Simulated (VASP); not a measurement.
**K3Te2: relaxation of cell and atoms with PBE**

Crystal: K3Te2.

```
K Te
1.0
     4.90245    2.83043    5.02064
    -4.90245    2.83043    5.02064
     0.00000   -5.66086    5.02064
K Te
6 4
Direct
  0.05353 0.44647 0.75000
  0.75000 0.05353 0.44647
  0.44647 0.75000 0.05353
  0.94647 0.55353 0.25000
  0.25000 0.94647 0.55353
  0.55353 0.25000 0.94647
  0.87937 0.87937 0.87937
  0.62063 0.62063 0.62063
  0.12063 0.12063 0.12063
  0.37937 0.37937 0.37937
```

| Property | Result |
| --- | --- |
| Program | VASP 6.6.1 |
| Task | relaxation of cell and atoms |
| Functional | PBE |
| Potentials or basis | VASP PAW PBE potentials, release 64 (K_sv, Te) |
| Cutoff | 500 eV |
| k mesh | 6 × 6 × 6 |
| Occupations | gaussian, width 0.02 eV |
| Spin | no spin polarisation |
| Dipole correction | no |
| Further INCAR settings | ALGO = Normal; EDIFF = 1e-07; IBRION = 2; EDIFFG = -0.01; NSW = 100; ISIF = 3 |

```
Relaxed volume                        : 41.92 Å³/atom
Relaxed cell                          : a = 7.573 Å, b = 7.573 Å, c = 7.573 Å, α = 80.80°, β = 80.80°, γ = 80.80°
Space group after relaxing (to 0.1 Å) : R-3c (No. 167)
Energy gained by relaxing             : 0.0 meV/atom
Ionic steps                           : 2
Pressure after relaxing               : 0.0 GPa
Largest force after relaxing          : 0.005 eV/Å
Band gap on the k mesh                : zero (bands 39 and 40 overlap by 0.08 eV)
```

Forces in eV/Å, atoms in the order of the input:
```
K   -0.005  0.000  0.000
K    0.002 -0.004  0.000
K    0.002  0.004  0.000
K    0.005  0.000  0.000
K   -0.002  0.004  0.000
K   -0.002 -0.004  0.000
Te   0.000  0.000  0.003
Te   0.000  0.000 -0.003
Te   0.000  0.000 -0.003
Te   0.000  0.000  0.003
```

Step by step:
| step | energy change (eV) | largest force (eV/Å) | pressure (GPa) | volume (Å³) |
| --- | --- | --- | --- | --- |
| 1 | 0.0000 | 0.0047 | 0.08 | 418.00 |
| 2 | -0.0004 | 0.0046 | 0.03 | 419.20 |

Final structure:
```xyz
10
Lattice="4.9083 2.8338 5.0230 -4.9083 2.8338 5.0230 0.0000 -5.6677 5.0230" Properties=species:S:1:pos:R:3 pbc="T T T"
K    -1.9289   -2.8338    6.2788
K     3.4186   -0.2536    6.2788
K    -1.4897    3.0874    6.2788
K     1.9289    2.8338    8.7903
K    -3.4186    0.2536    8.7903
K     1.4897   -3.0874    8.7903
Te    0.0000    0.0000   13.2516
Te    0.0000    0.0000    9.3520
Te    0.0000    0.0000    1.8175
Te    0.0000    0.0000    5.7170
```

Levels at points of the mesh, in eV from the Fermi level:
```
           k point  band 37  band 38  band 39  band 40  band 41  band 42
(0.00, 0.00, 0.00)    -1.35    -1.35    -1.33     0.82     0.84     2.45
(0.50, 0.00, 0.00)    -1.32    -1.32    -0.01    -0.01     2.28     2.28
(0.50, 0.50, 0.00)    -1.35    -1.19    -1.18     0.84     1.78     2.47
(0.50, 0.50, 0.50)    -1.32    -1.32     0.05     0.05     2.66     2.66
```

Wall time 19 min on 1 thread of Intel(R) Xeon(R) Platinum 8259CL CPU @ 2.50GHz (Skylake/Cascade Lake), on a shared host, peak memory 0.72 GiB.

Caveat: spin-orbit coupling is left out, which moves the levels of the heavy elements.
